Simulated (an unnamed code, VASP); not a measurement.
Si2Sb: VASP beside the unnamed code

```
Si Sb
1.0
     0.00000    3.04437    3.04437
     3.04437    0.00000    3.04437
     3.04437    3.04437    0.00000
Si Sb
2 1
Cartesian
  1.5222 1.5222 1.5222
  4.5666 4.5666 4.5666
  0.0000 0.0000 0.0000
```

Alike in both runs: task relaxation of cell and atoms; functional r2SCAN; k mesh 6 × 6 × 6; occupations gaussian, width 0.1 eV; no spin polarisation.

|  | VASP | unnamed code |
| --- | --- | --- |
| version | VASP 6.6.1 | unnamed code |
| potentials or method | VASP PAW PBE potentials, release 64 (Si, Sb), cutoff 600 eV | scalar-relativistic, plane waves, PAW |
| valence electrons in the cell | 13 | 23 |

VASP gave:

```
gap on the k mesh at the Fermi level, each at its own relaxed structure (eV) : none
relaxed volume (Å³/atom)                                                     : 23.73
relaxed cell length with the largest relative difference (Å)                 : 4.652
```

Question: Estimate the unnamed code's values.

Answer: gap on the k mesh at the Fermi level, each at its own relaxed structure (eV): none; relaxed volume (Å³/atom): 23.52; relaxed cell length with the largest relative difference (Å): 4.638.

VASP's potentials were made for PBE, not for r2SCAN. A gap of «none» marks a metal or a gap that the smearing closes. VASP's potentials hold 13 valence electrons a cell and the unnamed code's 23, so a difference there can come from the potentials and not from the codes.

Neither program's run includes spin-orbit coupling. Noted on VASP's run: the volume moved by over 15 %.

Cost of the runs:

- unnamed code: 9.6 s of wall time on 1 thread of an Intel Xeon 6975P-C (Granite Rapids), started by `dft run input.yaml --threads 1 --pin off --max-ram 2560MiB --backend cpu --events-out ev --progress --plain --runs-dir out`.

Each time is that of a single run on a host shared with other jobs, which can slow it. The unnamed code's time covers its whole relaxation, of 5 steps. The unnamed code was a development build. These times show the scale of the cost.
